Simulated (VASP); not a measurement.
# Si3Sn (Fm-3m) in VASP: notebook

Runs on Si3Sn. Level: r2SCAN. Tasks: single point.

Program: VASP 6.6.1. These are calculated values, not measurements. Logs are shortened: lines on timing, memory, paths and dates and some standing lists are left out, and cuts for length are marked.

## (1) The cell of the first run

It takes space group Fm-3m (No. 225, cubic). The conventional cell has a = 6.603 Å, b = 6.603 Å, c = 6.603 Å, α = 90.00°, β = 90.00°, γ = 90.00°. Within 3.8 Å of Si (site symmetry m-3m) lie 8 Si at 2.86 Å and 6 Sn at 3.30 Å. Si (site symmetry -43m) has 10 Si at 2.86 to 3.30 Å and 4 Sn at 2.86 Å within 3.8 Å. Within 3.8 Å of Sn (site symmetry m-3m) lie 14 Si at 2.86 to 3.30 Å.

## (2) Single point, r2SCAN

The input, POSCAR:

```
Si3Sn
1.0
    0.0000000000      3.3014645896      3.3014645896
    3.3014645896      0.0000000000      3.3014645896
    3.3014645896      3.3014645896      0.0000000000
Si Sn
3 1
Direct
    0.5000000000      0.5000000000      0.5000000000
    0.2500000000      0.2500000000      0.2500000000
    0.7500000000      0.7500000000      0.7500000000
    0.0000000000      0.0000000000      0.0000000000
```

The input, INCAR.step1:

```
SYSTEM = Si3Sn
PREC = Accurate
ENCUT = 550
ISMEAR = 0
SIGMA = 0.1
LREAL = .False.
LASPH = .True.
NELM = 120
NBANDS = 21
GGA = PE
ALGO = Normal
EDIFF = 1E-5
LWAVE = .True.
LCHARG = .False.
GGA_COMPAT = .False.
```

The input, INCAR.step2:

```
SYSTEM = Si3Sn
PREC = Accurate
ENCUT = 550
EDIFF = 1E-6
ISMEAR = 0
SIGMA = 0.1
LREAL = .False.
LASPH = .True.
NELM = 120
ALGO = Normal
ISIF = 2
LWAVE = .False.
LCHARG = .True.
METAGGA = R2SCAN
LMIXTAU = .True.
LELF = .True.
LVHAR = .True.
NBANDS = 21
ISTART = 1
GGA_COMPAT = .False.
```

The input, KPOINTS:

```
Automatic mesh
0
Gamma
  4 4 4
  0 0 0
```

Potentials or basis: VASP PAW PBE potentials, release 64 (Si, Sn_d).

Command:

```
cat potpaw_PBE.64/Si/POTCAR potpaw_PBE.64/Sn_d/POTCAR > POTCAR
cp INCAR.step1 INCAR
mpirun -np 1 vasp_std > vasp.out
cp INCAR.step2 INCAR
mpirun -np 1 vasp_std > vasp.out
```

OUTCAR:

```text
SYSTEM = Si3Sn
   PREC = Accurate
   ENCUT = 550
   EDIFF = 1E-6
   ISMEAR = 0
   LREAL = .False.
   LASPH = .True.
   NELM = 120
   ISIF = 2
   METAGGA = R2SCAN
   ISTART = 1

 ion  position               nearest neighbor table
   1  0.500  0.500  0.500-   2 2.86   2 2.86   2 2.86   2 2.86   3 2.86   3 2.86   3 2.86   3 2.86
                             4 3.30   4 3.30   4 3.30   4 3.30   4 3.30   4 3.30
   2  0.250  0.250  0.250-   4 2.86   4 2.86   4 2.86   1 2.86   4 2.86   1 2.86   1 2.86   1 2.86

   3  0.750  0.750  0.750-   1 2.86   1 2.86   1 2.86   1 2.86   4 2.86   4 2.86   4 2.86   4 2.86

   4  0.000  0.000  0.000-   3 2.86   3 2.86   3 2.86   2 2.86   3 2.86   2 2.86   2 2.86   2 2.86
                             1 3.30   1 3.30   1 3.30   1 3.30   1 3.30   1 3.30

  LATTYP: Found a face centered cubic cell.
 ALAT       =     6.6029291792

  Lattice vectors:

 A1 = (   0.0000000000,   3.3014645896,   3.3014645896)
 A2 = (   3.3014645896,   0.0000000000,   3.3014645896)
 A3 = (   3.3014645896,   3.3014645896,   0.0000000000)

Analysis of symmetry for initial positions (statically):
=====================================================================
 Subroutine PRICEL returns:
 Original cell was already a primitive cell.

 Routine SETGRP: Setting up the symmetry group for a
 face centered cubic supercell.

 Subroutine GETGRP returns: Found 48 space group operations
 (whereof 48 operations were pure point group operations)
 out of a pool of 48 trial point group operations.

The static configuration has the point symmetry O_h .

Analysis of symmetry for dynamics (positions and initial velocities):
=====================================================================
 Subroutine PRICEL returns:
 Original cell was already a primitive cell.

 Routine SETGRP: Setting up the symmetry group for a
 face centered cubic supercell.

 Subroutine GETGRP returns: Found 48 space group operations
 (whereof 48 operations were pure point group operations)
 out of a pool of 48 trial point group operations.

The dynamic configuration has the point symmetry O_h .

 Subroutine INISYM returns: Found 48 space group operations
 (whereof 48 operations are pure point group operations),
 and found     1 'primitive' translations

----------------------------------------------------------------------------------------

                                     Primitive cell

  volume of cell :      71.9697

  direct lattice vectors                    reciprocal lattice vectors
     0.000000000  3.301464590  3.301464590    -0.151447937  0.151447937  0.151447937
     3.301464590  0.000000000  3.301464590     0.151447937 -0.151447937  0.151447937
     3.301464590  3.301464590  0.000000000     0.151447937  0.151447937 -0.151447937

  length of vectors
     4.668975998  4.668975998  4.668975998     0.262315521  0.262315521  0.262315521

  position of ions in fractional coordinates (direct lattice)
     0.500000000  0.500000000  0.500000000
     0.250000000  0.250000000  0.250000000
     0.750000000  0.750000000  0.750000000
     0.000000000  0.000000000  0.000000000

  ion indices of the primitive-cell ions
   primitive index   ion index
                 1           1
                 2           2
                 3           3
                 4           4

----------------------------------------------------------------------------------------

 KPOINTS: Automatic mesh

Automatic generation of k-mesh.
 Grid dimensions read from file:
 generate k-points for:    4    4    4

 Generating k-lattice:

  Cartesian coordinates                     Fractional coordinates (reciprocal lattice)
    -0.037861984  0.037861984  0.037861984     0.250000000  0.000000000  0.000000000
     0.037861984 -0.037861984  0.037861984     0.000000000  0.250000000  0.000000000
     0.037861984  0.037861984 -0.037861984     0.000000000  0.000000000  0.250000000

  Length of vectors
     0.065578880  0.065578880  0.065578880

  Shift w.r.t. Gamma in fractional coordinates (k-lattice)
     0.000000000  0.000000000  0.000000000

 Subroutine IBZKPT returns following result:
 ===========================================

 Found      8 irreducible k-points:

 Following reciprocal coordinates:
            Coordinates               Weight
  0.000000  0.000000  0.000000      1.000000
  0.250000  0.000000  0.000000      8.000000
  0.500000  0.000000  0.000000      4.000000
  0.250000  0.250000  0.000000      6.000000
  0.500000  0.250000  0.000000     24.000000
 -0.250000  0.250000  0.000000     12.000000
  0.500000  0.500000  0.000000      3.000000
 -0.250000  0.500000  0.250000      6.000000
   k-points           NKPTS =      8   k-points in BZ     NKDIM =      8   number of bands    NBANDS=     21
   number of dos      NEDOS =    301   number of ions     NIONS =      4
   total plane-waves  NPLWV =  46656
   dimension x,y,z NGX =    36 NGY =   36 NGZ =   36
   dimension x,y,z NGXF=    72 NGYF=   72 NGZF=   72
   ions per type =               3   1
   NGX,Y,Z   is equivalent  to a cutoff of  12.82, 12.82, 12.82 a.u.
   NGXF,Y,Z  is equivalent  to a cutoff of  25.64, 25.64, 25.64 a.u.
 SYSTEM =  Si3Sn
   PREC   = accura    normal or accurate (medium, high low for compatibility)
   ISTART =      1    job   : 0-new  1-cont  2-samecut
   ICHARG =      0    charge: 1-file 2-atom 10-const
   ISPIN  =      1    spin polarized calculation?
   LNONCOLLINEAR =      F non collinear calculations
   LSORBIT =      F    spin-orbit coupling
   LASPH  =      T    aspherical Exc in radial PAW
   ENCUT  =  550.0 eV  40.42 Ry    6.36 a.u.   8.93  8.93  8.93*2*pi/ulx,y,z
   NELM   =    120;   NELMIN=  2; NELMDL=  0     # of ELM steps
   EDIFF  = 0.1E-05   stopping-criterion for ELM
   LREAL  =      F    real-space projection
   EDIFFG = 0.1E-04   stopping-criterion for IOM
   NSW    =      0    number of steps for IOM
   IBRION =     -1    ionic relax: 0-MD 1-quasi-New 2-CG
   NFREE  =      0    steps in history (QN), initial steepest desc. (CG)
   ISIF   =      2    stress and relaxation
   ISYM   =      2    0-nonsym 1-usesym 2-fastsym
   POTIM  = 0.5000    time-step for ionic-motion
   TEBEG  =    0.0;   TEEND  =   0.0 temperature during run
   PSTRESS=    0.0 pullay stress
   NELECT =      26.0000    total number of electrons
   NUPDOWN=      -1.0000    fix difference up-down
   EMIN   =  10.00;   EMAX   =-10.00  energy-range for DOS
   EFERMI =   0.00;   METHOD = LEGACY
   ISMEAR =     0;   SIGMA  =   0.10  broadening in eV -4-tet -1-fermi 0-gaus
   EFERMI_NEDOS =   21; number of points for ismear=-14 and -15
   IALGO  =     38    algorithm
   IMIX   =      4    mixing-type and parameters
     AMIX     =   0.40;   BMIX     =  1.00
     AMIX_MAG =   1.60;   BMIX_MAG =  1.00
  volume/ion in A,a.u.               =      17.99       121.42
  Fermi-wavevector in a.u.,A,eV,Ry     =   1.165957  2.203340 18.496527  1.359456
  Thomas-Fermi vector in A             =   2.302477
   LORBIT       =      0    0 simple, 1 ext, 2 COOP (PROOUT), +10 PAW based schemes
   METAGGA = R2SCAN    functional components
   LHFCALC =     F    Hartree Fock is set to
   AEXX    =    0.0000 exact exchange contribution
   IVDW    =     0    specifies the selected vdW correction
   LEPSILON=     F    determine dielectric tensor
   LRPA    =     F    only Hartree local field effects (RPA)
 non-spin polarized calculation
 Gauss-broadening in eV      SIGMA  =   0.10
  energy-cutoff  :      550.00
  volume of cell :       71.97
 maximum number of plane-waves:      2148
   NGX = 17   NGY = 17   NGZ = 17

 number of electron      25.9999996 magnetization

 Free energy of the ion-electron system (eV)
  ---------------------------------------------------
  ext. energy  EPLUGINS =         0.00000000
  ---------------------------------------------------
  free energy    TOTEN  =       -47.86224083 eV

  energy without entropy =      -47.84537306  energy(sigma->0) =      -47.85380695

 E-fermi :   8.8285     XC(G=0): -11.6867

 val. band max:        8.7807968860   @ k =   0.5000   0.2500   0.0000
 cond. band min:       9.0609031080   @ k =   0.0000   0.0000   0.0000
 fundamental gap:      0.2801062220
 Fermi energy:         8.8284767859

 k-point     1 :       0.0000    0.0000    0.0000
  band No.  band energies     occupation
      1     -13.1618      2.00000
      2     -13.1618      2.00000
      3     -13.1618      2.00000
      4     -13.1161      2.00000
      5     -13.1161      2.00000
      6      -4.6881      2.00000
[... 13 lines left out ...]
     20      12.3865      0.00000
     21      19.5440      0.00000

 k-point     2 :       0.2500    0.0000    0.0000
  band No.  band energies     occupation
      1     -13.1626      2.00000
      2     -13.1583      2.00000
      3     -13.1583      2.00000
      4     -13.1162      2.00000
      5     -13.1162      2.00000
      6      -4.0037      2.00000
[... 13 lines left out ...]
     20      15.0123      0.00000
     21      15.6761      0.00000

 k-point     3 :       0.5000    0.0000    0.0000
  band No.  band energies     occupation
      1     -13.1636      2.00000
      2     -13.1552      2.00000
      3     -13.1552      2.00000
      4     -13.1158      2.00000
      5     -13.1158      2.00000
      6      -1.9758      2.00000
[... 13 lines left out ...]
     20      16.0399      0.00000
     21      17.6974      0.00000

 k-point     4 :       0.2500    0.2500    0.0000
  band No.  band energies     occupation
      1     -13.1669      2.00000
      2     -13.1547      2.00000
      3     -13.1547      2.00000
      4     -13.1198      2.00000
      5     -13.1135      2.00000
      6      -3.7763      2.00000
[... 13 lines left out ...]
     20      15.9350      0.00000
     21      15.9350      0.00000

 k-point     5 :       0.5000    0.2500    0.0000
  band No.  band energies     occupation
      1     -13.1653      2.00000
      2     -13.1538      2.00000
      3     -13.1512      2.00000
      4     -13.1203      2.00000
      5     -13.1136      2.00000
      6      -2.1817      2.00000
[... 13 lines left out ...]
     20      16.2435      0.00000
     21      16.5844      0.00000

 k-point     6 :      -0.2500    0.2500    0.0000
  band No.  band energies     occupation
      1     -13.1604      2.00000
      2     -13.1580      2.00000
      3     -13.1543      2.00000
      4     -13.1166      2.00000
      5     -13.1165      2.00000
      6      -2.8630      2.00000
[... 13 lines left out ...]
     20      15.7886      0.00000
     21      17.6638      0.00000

 k-point     7 :       0.5000    0.5000    0.0000
  band No.  band energies     occupation
      1     -13.1721      2.00000
      2     -13.1475      2.00000
      3     -13.1475      2.00000
      4     -13.1244      2.00000
      5     -13.1109      2.00000
      6      -1.1120      2.00000
[... 13 lines left out ...]
     20      15.2233      0.00000
     21      16.4929      0.00000

 k-point     8 :      -0.2500    0.5000    0.2500
  band No.  band energies     occupation
      1     -13.1600      2.00000
      2     -13.1600      2.00000
      3     -13.1476      2.00000
      4     -13.1210      2.00000
      5     -13.1139      2.00000
      6      -0.1944      2.00000
[... 13 lines left out ...]
     20      15.2357      0.00000
     21      15.2953      0.00000

------------------------ aborting loop because EDIFF is reached ----------------------------------------

  FORCE on cell =-STRESS in cart. coord.  units (eV):
  Direction    XX          YY          ZZ          XY          YZ          ZX
  --------------------------------------------------------------------------------------
  -------------------------------------------------------------------------------------
  Total       -0.0138295     -0.0138295     -0.0138295     -0.0000000     -0.0000000      0.0000000
  in kB       -0.3078696     -0.3078696     -0.3078696     -0.0000000     -0.0000000      0.0000000
  external PRESSURE =      -0.3078696 kB  Pullay stress =       0.0000000 kB

 VOLUME and BASIS-vectors are now :
 -----------------------------------------------------------------------------
  energy-cutoff  :      550.00
  volume of cell :       71.97
      direct lattice vectors                 reciprocal lattice vectors
     0.000000000  3.301464590  3.301464590    -0.151447937  0.151447937  0.151447937
     3.301464590  0.000000000  3.301464590     0.151447937 -0.151447937  0.151447937
     3.301464590  3.301464590  0.000000000     0.151447937  0.151447937 -0.151447937

 POSITION                                       TOTAL-FORCE (eV/Angst)
 -----------------------------------------------------------------------------------
      3.30146      3.30146      3.30146        -0.000000      0.000000     -0.000000
      1.65073      1.65073      1.65073        -0.000000     -0.000000     -0.000000
      4.95220      4.95220      4.95220         0.000000     -0.000000      0.000000
      0.00000      0.00000      0.00000        -0.000000      0.000000     -0.000000
 -----------------------------------------------------------------------------------
    total drift:                               -0.000000      0.000000      0.000000

  FREE ENERGIE OF THE ION-ELECTRON SYSTEM (eV)
  ---------------------------------------------------
  free  energy   TOTEN  =       -47.8622408325 eV

  energy  without entropy=      -47.8453730614  energy(sigma->0) =      -47.85380695
```

Run time: 38 s. Hardware: 1 thread of AMD EPYC 9R45 (Zen 5), shared host; peak memory 0.19 GiB.

What came out:

| Property | Result |
| --- | --- |
| Free energy | -47.8622 eV |
| Pressure | 0.0 GPa |
| Band gap on the k mesh | zero (band 13 reaches 11.68 eV, above the bottom of band 14 at 6.68 eV) |

Levels at points of the mesh, in eV from the Fermi level:
```tsv
k point	band 11	band 12	band 13	band 14	band 15	band 16
(0.00, 0.00, 0.00)	-2.18	-2.15	-2.15	-2.15	-0.35	-0.35
(0.50, 0.00, 0.00)	-3.19	-3.10	-3.10	2.23	2.33	3.83
(0.50, 0.50, 0.00)	-5.82	2.85	2.85	3.28	3.28	3.87
```

Caveat: the k points lie up to 0.41 Å⁻¹ apart; the PAW data sets were made with another functional, which shifts forces and pressure a little; spin-orbit coupling is left out, which moves the levels of the heavy elements.

## (3) Single point, r2SCAN

This run uses another cell than the first one, of 20.10 Å³/atom, 1.117 times its volume.

The input, POSCAR:

```
Si3Sn
1.0
    0.0000000000      3.4258729604      3.4258729604
    3.4258729604      0.0000000000      3.4258729604
    3.4258729604      3.4258729604      0.0000000000
Si Sn
3 1
Direct
    0.5000000000      0.5000000000      0.5000000000
    0.2500000000      0.2500000000      0.2500000000
    0.7500000000      0.7500000000      0.7500000000
    0.0000000000      0.0000000000      0.0000000000
```

The input, INCAR.step1:

```
SYSTEM = Si3Sn
PREC     = Accurate       ! precision mode
ENCUT    = 550            ! plane-wave cutoff, eV
ISMEAR   = 0              ! smearing method
SIGMA    = 0.1            ! smearing width, eV
LREAL    = .FALSE.        ! projectors in reciprocal space
LASPH    = .TRUE.         ! aspherical terms in the spheres
NELM     = 120            ! most SCF steps
NBANDS   = 21             ! bands
GGA      = PE             ! functional
ALGO     = Normal         ! electronic algorithm
EDIFF    = 1E-5           ! SCF threshold, eV
LWAVE    = .TRUE.         ! write WAVECAR
LCHARG   = .FALSE.        ! write CHGCAR
GGA_COMPAT= .FALSE.
```

The input, INCAR.step2:

```
SYSTEM = Si3Sn
PREC     = Accurate       ! precision mode
ENCUT    = 550            ! plane-wave cutoff, eV
EDIFF    = 1E-6           ! SCF threshold, eV
ISMEAR   = 0              ! smearing method
SIGMA    = 0.1            ! smearing width, eV
LREAL    = .FALSE.        ! projectors in reciprocal space
LASPH    = .TRUE.         ! aspherical terms in the spheres
NELM     = 120            ! most SCF steps
ALGO     = Normal         ! electronic algorithm
ISIF     = 2              ! what is computed and relaxed
LWAVE    = .FALSE.        ! write WAVECAR
LCHARG   = .FALSE.        ! write CHGCAR
METAGGA  = R2SCAN         ! meta-GGA
LMIXTAU  = .TRUE.       
NBANDS   = 21             ! bands
ISTART   = 1            
GGA_COMPAT= .FALSE.
```

The input, KPOINTS:

```
Automatic mesh
0
G
  4 4 4
  0 0 0
```

Potentials or basis: VASP PAW PBE potentials, release 64 (Si, Sn_d).

Command:

```
cat potpaw_PBE.64/Si/POTCAR potpaw_PBE.64/Sn_d/POTCAR > POTCAR
cp INCAR.step1 INCAR
mpirun -np 1 vasp_std > vasp.out
cp INCAR.step2 INCAR
mpirun -np 1 vasp_std > vasp.out
```

It took 48 s on 1 thread of AMD EPYC 9R45 (Zen 5), shared host; peak memory 0.22 GiB.

The run converged. Its results:

```
Free energy            : -47.6812 eV
Pressure               : -6.6 GPa
Band gap on the k mesh : zero (band 13 reaches 10.10 eV, above the bottom of band 14 at 5.69 eV)
```

Levels at points of the mesh, in eV from the Fermi level:
```
           k point  band 9  band 10  band 11  band 12  band 13  band 14  band 15  band 16  band 17  band 18
(0.00, 0.00, 0.00)   -1.94    -1.94    -1.94    -1.93    -1.93    -1.93    -0.89    -0.42    -0.42    -0.42
(0.50, 0.00, 0.00)   -4.53    -2.88    -2.88    -2.82    -2.82     1.61     1.70     3.49     3.49     3.65
(0.50, 0.50, 0.00)   -6.55    -5.29    -5.29     2.48     2.48     2.93     2.93     3.07     3.51     3.80
```

Caveat: the k points lie up to 0.40 Å⁻¹ apart; the PAW data sets were made with another functional, which shifts forces and pressure a little; spin-orbit coupling is left out, which moves the levels of the heavy elements.
